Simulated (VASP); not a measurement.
# BeGeSb2 (P3m1) in VASP: notebook, part 2 of 2

VASP 6.6.1.

**5. Single point, PBEsol**

Input file INCAR:

```
SYSTEM = BeGeSb2
  PREC = Accurate
  ENCUT = 600
  EDIFF = 1E-6
  ISMEAR = -1
  SIGMA = 0.02
  LREAL = .FALSE.
  LASPH = .TRUE.
  NELM = 120
  ALGO = Normal
  ISIF = 2
  LWAVE = .FALSE.
  LCHARG = .FALSE.
  GGA = PS
  NBANDS = 21
  ISYM = 0
  GGA_COMPAT = .FALSE.
```

Input file KPOINTS:

```
Automatic mesh
0
Gamma
  6 6 4
  0.5 0.5 0.5
```

Input file POSCAR:

```
BeGeSb2
1.0
    4.1402637509      0.0000000000      0.0000000000
   -2.0701318755      3.5855735867      0.0000000000
    0.0000000000      0.0000000000      6.8599833423
Be Ge Sb
1 1 2
Direct
    0.3333333333      0.6666666667     -0.0224464889
    0.6666666667      0.3333333333      0.5215349370
    0.3333333333      0.6666666667      0.3465829828
    0.6666666667      0.3333333333      0.9043285691
```

Potentials or basis: VASP PAW PBE potentials, release 64 (Be, Ge_d, Sb).

Command:

```sh
$ cat potpaw_PBE.64/Be/POTCAR potpaw_PBE.64/Ge_d/POTCAR potpaw_PBE.64/Sb/POTCAR > POTCAR
$ mpirun -np 1 vasp_std > vasp.out
```

OUTCAR:

```text
SYSTEM = BeGeSb2
   PREC = Accurate
   ENCUT = 600
   EDIFF = 1E-6
   ISMEAR = -1
   LREAL = .FALSE.
   LASPH = .TRUE.
   NELM = 120
   ISIF = 2
   GGA = PS
   ISYM = 0

 ion  position               nearest neighbor table
   1  0.333  0.667  0.978-   4 2.44   4 2.44   4 2.44   3 2.53
   2  0.667  0.333  0.522-   4 2.63   3 2.67   3 2.67   3 2.67
   3  0.333  0.667  0.347-   1 2.53   2 2.67   2 2.67   2 2.67
   4  0.667  0.333  0.904-   1 2.44   1 2.44   1 2.44   2 2.63

IMPORTANT INFORMATION: All symmetrisations will be switched off!
NOSYMM: (Re-)initialisation of all symmetry stuff for point group C_1.

----------------------------------------------------------------------------------------

                                     Primitive cell

  volume of cell :     101.8380

  direct lattice vectors                    reciprocal lattice vectors
     4.140263751  0.000000000  0.000000000     0.241530506  0.139447703  0.000000000
    -2.070131875  3.585573587  0.000000000     0.000000000  0.278895406  0.000000000
     0.000000000  0.000000000  6.859983342     0.000000000  0.000000000  0.145772949

  length of vectors
     4.140263751  4.140263751  6.859983342     0.278895406  0.278895406  0.145772949

  position of ions in fractional coordinates (direct lattice)
     0.333333333  0.666666667  0.977553511
     0.666666667  0.333333333  0.521534937
     0.333333333  0.666666667  0.346582983
     0.666666667  0.333333333  0.904328569

  ion indices of the primitive-cell ions
   primitive index   ion index
                 1           1
                 2           2
                 3           3
                 4           4

----------------------------------------------------------------------------------------

 KPOINTS: Automatic mesh

Automatic generation of k-mesh.
 Grid dimensions read from file:
 generate k-points for:    6    6    4

 Generating k-lattice:

  Cartesian coordinates                     Fractional coordinates (reciprocal lattice)
     0.040255084  0.023241284  0.000000000     0.166666667  0.000000000  0.000000000
     0.000000000  0.046482568  0.000000000     0.000000000  0.166666667  0.000000000
     0.000000000  0.000000000  0.036443237     0.000000000  0.000000000  0.250000000

  Length of vectors
     0.046482568  0.046482568  0.036443237

  Shift w.r.t. Gamma in fractional coordinates (k-lattice)
     0.500000000  0.500000000  0.500000000

 Subroutine IBZKPT returns following result:
 ===========================================

 Found    216 irreducible k-points:

 Following reciprocal coordinates:
            Coordinates               Weight
  0.083333  0.083333  0.125000      2.000000
 -0.083333  0.166667  0.125000      2.000000
 -0.166667  0.083333  0.125000      2.000000
 -0.083333 -0.083333  0.125000      2.000000
  0.083333 -0.166667  0.125000      2.000000
  0.166667 -0.083333  0.125000      2.000000
[... 16 lines left out ...]
  0.083333  0.500000  0.125000      2.000000
  0.500000 -0.416667  0.125000      2.000000
 [... further k-points ...]
   k-points           NKPTS =    216   k-points in BZ     NKDIM =    216   number of bands    NBANDS=     21
   number of dos      NEDOS =    301   number of ions     NIONS =      4
   total plane-waves  NPLWV =  72576
   dimension x,y,z NGX =    36 NGY =   36 NGZ =   56
   dimension x,y,z NGXF=    72 NGYF=   72 NGZF=  112
   ions per type =               1   1   2
   NGX,Y,Z   is equivalent  to a cutoff of  14.46, 14.46, 13.57 a.u.
   NGXF,Y,Z  is equivalent  to a cutoff of  28.91, 28.91, 27.14 a.u.
 SYSTEM =  BeGeSb2
   PREC   = accura    normal or accurate (medium, high low for compatibility)
   ISTART =      0    job   : 0-new  1-cont  2-samecut
   ICHARG =      2    charge: 1-file 2-atom 10-const
   ISPIN  =      1    spin polarized calculation?
   LNONCOLLINEAR =      F non collinear calculations
   LSORBIT =      F    spin-orbit coupling
   LASPH  =      T    aspherical Exc in radial PAW
   ENCUT  =  600.0 eV  44.10 Ry    6.64 a.u.   8.27  8.27 13.70*2*pi/ulx,y,z
   NELM   =    120;   NELMIN=  2; NELMDL= -5     # of ELM steps
   EDIFF  = 0.1E-05   stopping-criterion for ELM
   LREAL  =      F    real-space projection
   EDIFFG = 0.1E-04   stopping-criterion for IOM
   NSW    =      0    number of steps for IOM
   IBRION =     -1    ionic relax: 0-MD 1-quasi-New 2-CG
   NFREE  =      0    steps in history (QN), initial steepest desc. (CG)
   ISIF   =      2    stress and relaxation
   ISYM   =      0    0-nonsym 1-usesym 2-fastsym
   POTIM  = 0.5000    time-step for ionic-motion
   TEBEG  =    0.0;   TEEND  =   0.0 temperature during run
   PSTRESS=    0.0 pullay stress
   NELECT =      26.0000    total number of electrons
   NUPDOWN=      -1.0000    fix difference up-down
   EMIN   =  10.00;   EMAX   =-10.00  energy-range for DOS
   EFERMI =   0.00;   METHOD = LEGACY
   ISMEAR =    -1;   SIGMA  =   0.02  broadening in eV -4-tet -1-fermi 0-gaus
   EFERMI_NEDOS =   21; number of points for ismear=-14 and -15
   IALGO  =     38    algorithm
   IMIX   =      4    mixing-type and parameters
     AMIX     =   0.40;   BMIX     =  1.00
     AMIX_MAG =   1.60;   BMIX_MAG =  1.00
  volume/ion in A,a.u.               =      25.46       171.81
  Fermi-wavevector in a.u.,A,eV,Ry     =   1.038555  1.962584 14.675188  1.078596
  Thomas-Fermi vector in A             =   2.173044
   LORBIT       =      0    0 simple, 1 ext, 2 COOP (PROOUT), +10 PAW based schemes
   GGA     = PS    functional components
   LHFCALC =     F    Hartree Fock is set to
   AEXX    =    0.0000 exact exchange contribution
   IVDW    =     0    specifies the selected vdW correction
   LEPSILON=     F    determine dielectric tensor
   LRPA    =     F    only Hartree local field effects (RPA)
 non-spin polarized calculation
  energy-cutoff  :      600.00
  volume of cell :      101.84
 maximum number of plane-waves:      3420
 NGX is ok and might be reduce to    36
   NGX = 17   NGY = 17   NGZ = 27

 number of electron      25.9999994 magnetization

 Free energy of the ion-electron system (eV)
  ---------------------------------------------------
  ext. energy  EPLUGINS =         0.00000000
  ---------------------------------------------------
  free energy    TOTEN  =       -17.55883634 eV

  energy without entropy =      -17.55772344  energy(sigma->0) =      -17.55827989

 E-fermi :   5.3838     XC(G=0):  -9.3097

 val. band max:        5.1843252196   @ k =  -0.0833   0.1667   0.1250
 cond. band min:       5.3898026712   @ k =  -0.0833   0.5000   0.3750
 fundamental gap:      0.2054774516
 Fermi energy:         5.3838079737

 k-point     1 :       0.0833    0.0833    0.1250
  band No.  band energies     occupation
      1     -19.7505      2.00000
      2     -19.7492      2.00000
      3     -19.7242      2.00000
      4     -19.7190      2.00000
      5     -19.7187      2.00000
      6      -6.8780      2.00000
[... 13 lines left out ...]
     20      10.9918      0.00000
     21      11.1310      0.00000

 k-point     2 :      -0.0833    0.1667    0.1250
  band No.  band energies     occupation
      1     -19.7505      2.00000
      2     -19.7492      2.00000
      3     -19.7242      2.00000
      4     -19.7190      2.00000
      5     -19.7187      2.00000
      6      -6.8780      2.00000
[... 13 lines left out ...]
     20      10.9918      0.00000
     21      11.1310      0.00000

 k-point     3 :      -0.1667    0.0833    0.1250
  band No.  band energies     occupation
      1     -19.7505      2.00000
      2     -19.7492      2.00000
      3     -19.7242      2.00000
      4     -19.7190      2.00000
      5     -19.7187      2.00000
      6      -6.8780      2.00000
[... 13 lines left out ...]
     20      10.9918      0.00000
     21      11.1310      0.00000
[... 457 lines left out ...]
 k-point    23 :       0.0833    0.5000    0.1250
  band No.  band energies     occupation
      1     -19.7526      2.00000
      2     -19.7460      2.00000
      3     -19.7219      2.00000
      4     -19.7208      2.00000
      5     -19.7193      2.00000
      6      -5.3242      2.00000
[... 13 lines left out ...]
     20      12.6075      0.00000
     21      13.2673      0.00000

 k-point    24 :       0.5000   -0.4167    0.1250
  band No.  band energies     occupation
      1     -19.7526      2.00000
      2     -19.7460      2.00000
      3     -19.7219      2.00000
      4     -19.7208      2.00000
      5     -19.7193      2.00000
      6      -5.3252      2.00000
[... 13 lines left out ...]
     20      12.7494      0.00000
     21      13.2618      0.00000

 [... further k-points ...]
[... 5 lines left out ...]
  --------------------------------------------------------------------------------------
  -------------------------------------------------------------------------------------
  Total       -0.5574421     -0.5574527     -0.4605162     -0.0000084      0.0000015      0.0000009
  in kB       -8.7700217     -8.7701878     -7.2451237     -0.0001325      0.0000228      0.0000143
  external PRESSURE =      -8.2617777 kB  Pullay stress =       0.0000000 kB

 VOLUME and BASIS-vectors are now :
 -----------------------------------------------------------------------------
  energy-cutoff  :      600.00
  volume of cell :      101.84
      direct lattice vectors                 reciprocal lattice vectors
     4.140263751  0.000000000  0.000000000     0.241530506  0.139447703  0.000000000
    -2.070131875  3.585573587  0.000000000     0.000000000  0.278895406  0.000000000
     0.000000000  0.000000000  6.859983342     0.000000000  0.000000000  0.145772949

 POSITION                                       TOTAL-FORCE (eV/Angst)
 -----------------------------------------------------------------------------------
     -0.00000      2.39038      6.70600        -0.000000     -0.000000      0.003709
      2.07013      1.19519      3.57772         0.000000      0.000000      0.066024
     -0.00000      2.39038      2.37755        -0.000000     -0.000000     -0.242566
      2.07013      1.19519      6.20368         0.000000      0.000000      0.172832
 -----------------------------------------------------------------------------------
    total drift:                               -0.000000      0.000000      0.000183

  FREE ENERGIE OF THE ION-ELECTRON SYSTEM (eV)
  ---------------------------------------------------
  free  energy   TOTEN  =       -17.5588363443 eV

  energy  without entropy=      -17.5577234389  energy(sigma->0) =      -17.55827989
```

Run time: 8.2 min. Hardware: 1 thread of Intel Xeon 8481C, shared host; peak memory 0.71 GiB.

What came out:

* Free energy: -17.5588 eV
* Pressure: -0.8 GPa
* Largest force: 0.243 eV/Å
* Band gap on the k mesh: zero (bands 13 and 14 overlap by 0.42 eV)

Forces in eV/Å, atoms in the order of the input:
```
Be   0.000  0.000  0.004
Ge   0.000  0.000  0.066
Sb   0.000  0.000 -0.243
Sb   0.000  0.000  0.173
```

Caveat: semilocal functionals underestimate gaps, and a narrow one can read as zero; the PAW data sets were made with another functional, which shifts forces and pressure a little; spin-orbit coupling is left out, which moves the levels of the heavy elements.

**6. The runs side by side**

| k mesh | smearing | gap on the mesh (eV) | pressure (GPa) | largest force (eV/Å) |
| --- | --- | --- | --- | --- |
| 4 × 4 × 4 | fermi-dirac 0.02 eV | none | -0.5 | 0.15 |
| 6 × 6 × 4 | gaussian 0.05 eV | none | -0.8 | 0.18 |
| 6 × 6 × 4 | methfessel-paxton 0.001 eV | none | -0.8 | 0.18 |
| 6 × 6 × 4, shifted | fermi-dirac 0.02 eV | none | -0.8 | 0.24 |

Alike in all rows: task single point; level PBEsol; potentials or basis VASP PAW PBE potentials, release 64 (Be, Ge_d, Sb); no spin polarisation; cell as given; cutoff (eV) 600.

Caveats: some runs use coarse meshes; the PAW data sets were made with another functional, which shifts forces and pressure a little; spin-orbit coupling is left out, which moves the levels of the heavy elements; semilocal functionals underestimate gaps, and a narrow one can read as zero (at least some runs).

Absolute energies hang on the potentials; compare differences alone.

The gap in the log of VASP goes by the Fermi energy; the results here count the filled bands.